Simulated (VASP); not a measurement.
Runs of VASP 6.6.1 on YN. The structure is that of space group Fm-3m (No. 225), or close to it. The cells are those of the table. 

| cell | k mesh | smearing | gap on the mesh (eV) | pressure (GPa) |
| --- | --- | --- | --- | --- |
| a = 3.458 Å, angles 60.0°, 2 atoms | 6 × 6 × 6 | gaussian 0.1 eV | 0.08 | (a) |
| a = 3.408 Å, angles 60.0°, 2 atoms | 10 × 10 × 10 | gaussian 0.01 eV | 0.01 | 0.1 |
| a = 3.408 Å, angles 60.0°, 2 atoms | 12 × 12 × 12 | gaussian 0.01 eV | 0.01 | 0.2 |
| a = 3.408 Å, angles 60.0°, 2 atoms | 12 × 12 × 12 | gaussian 0.1 eV | 0.01 | 0.1 |

Alike in all rows: task single point; level LDA; potentials or basis VASP PAW LDA potentials, release 64 (Y_sv, N); no spin polarisation; cutoff (eV) 600.

Question: Estimate the missing entries.

Answer: (a) -7.0.

Caveats: semilocal functionals underestimate gaps, and a narrow one can read as zero; the cell stands under tension (at least some runs).

A k mesh can miss the band edges, and the runs leave out spin-orbit coupling on Y.

Timing: 4 timed runs behind this (LDA single point; inputs of 2 atoms) needed 10 to 42 s of wall time each, on one MPI rank of AMD EPYC 7R13 (Zen 3). Launch command: `mpirun -np 1 vasp_std > vasp.out`. The hosts were shared with other jobs, which can slow a run.
